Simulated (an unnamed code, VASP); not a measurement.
# P: VASP beside the unnamed code

```
P
1.0
     5.55347    0.00000    0.00000
     0.00000    5.55347    0.00000
     0.00000    0.00000    5.81178
P
5
Direct
  0.00000 0.20779 0.63947
  0.20779 0.00000 0.36053
  0.79221 0.00000 0.36053
  0.00000 0.79221 0.63947
  0.00000 0.00000 0.00000
```

Alike in both runs: functional PBE; k mesh 8 × 8 × 8; occupations gaussian, width 0.1 eV; no spin polarisation.

The unnamed code relaxed the structure, and its values are those at the end. VASP's run is a single point on that final structure, the one shown.

|  | VASP | unnamed code |
| --- | --- | --- |
| version | VASP 6.6.1 | unnamed code |
| potentials or method | VASP PAW PBE potentials, release 64 (P) | scalar-relativistic, plane waves, PAW |
| plane-wave cutoff (eV) | 500 | 420 |
| valence electrons in the cell | 25 | 25 |

```csv
,VASP,unnamed code,unnamed code less VASP
gap on the k mesh at the Fermi level (eV),none,none,-
pressure (GPa),-0.1,0.0,+0.17
rms of the force components (eV/Å),0.045,0.004,-0.0409
```

A gap of «none» marks a metal or a gap that the smearing closes.

Cost of the runs:

- unnamed code: 136 s of wall time on 1 thread of an Intel Xeon Platinum 8259CL (Skylake/Cascade Lake), started by `dft run input.yaml --threads 1 --pin off --max-ram 2560MiB --backend cpu --events-out ev --progress --plain --runs-dir out`.

Each time is that of a single run on a host shared with other jobs, which can slow it. The unnamed code's time covers its whole relaxation, of 6 steps. The unnamed code was a development build. These times show the scale of the cost.
